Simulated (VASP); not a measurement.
Input of a VASP 6.6.1 run:

The input INCAR:

```
ALGO = Normal ; DIPOL = 0.5 0.5 0.500
EDIFF = 1E-6 ; ENCUT = 520
GGA = PE ; GGA_COMPAT = False
IDIPOL = 3 ; ISIF = 2
ISMEAR = 0 ; LASPH = True
LCHARG = False ; LDIPOL = True
LREAL = False ; LWAVE = False
NBANDS = 11 ; NELM = 120
NELMDL = -8 ; PREC = Accurate
SIGMA = 0.02
```

Contents of KPOINTS:

```
k-points
0
Gamma
  9 9 1
```

The input POSCAR:

```
AlN
1.0
    2.9310000000      0.0000000000      0.0000000000
   -1.4655000000      2.5383204585      0.0000000000
    0.0000000000      0.0000000000     28.0000000000
Al N
1 1
Direct
    0.3333333333      0.6666666667      0.5127500000
    0.6666666667      0.3333333333      0.4872500000
```

Potentials or basis: VASP PAW PBE potentials, release 64 (Al, N).

Command:

```console
$ cat potpaw_PBE.64/Al/POTCAR potpaw_PBE.64/N/POTCAR > POTCAR
$ mpirun -np 1 vasp_std > vasp.out
```

Question: What does it give for the largest force?

Answer: 3.767 eV/Å.

Question: Predict the band gap on the k mesh.

Answer: 0.33 eV.

Forces on the atoms (eV/Å):
```
Al   0.000  0.000 -3.767
N    0.000  0.000  3.767
```

Caveat: semilocal functionals underestimate gaps, and a narrow one can read as zero.

Cost: the PBE single point behind this (2 atoms in its input) needed 54 s of wall time on one MPI rank of Intel Xeon 8481C. The host was shared, so the time is rough.
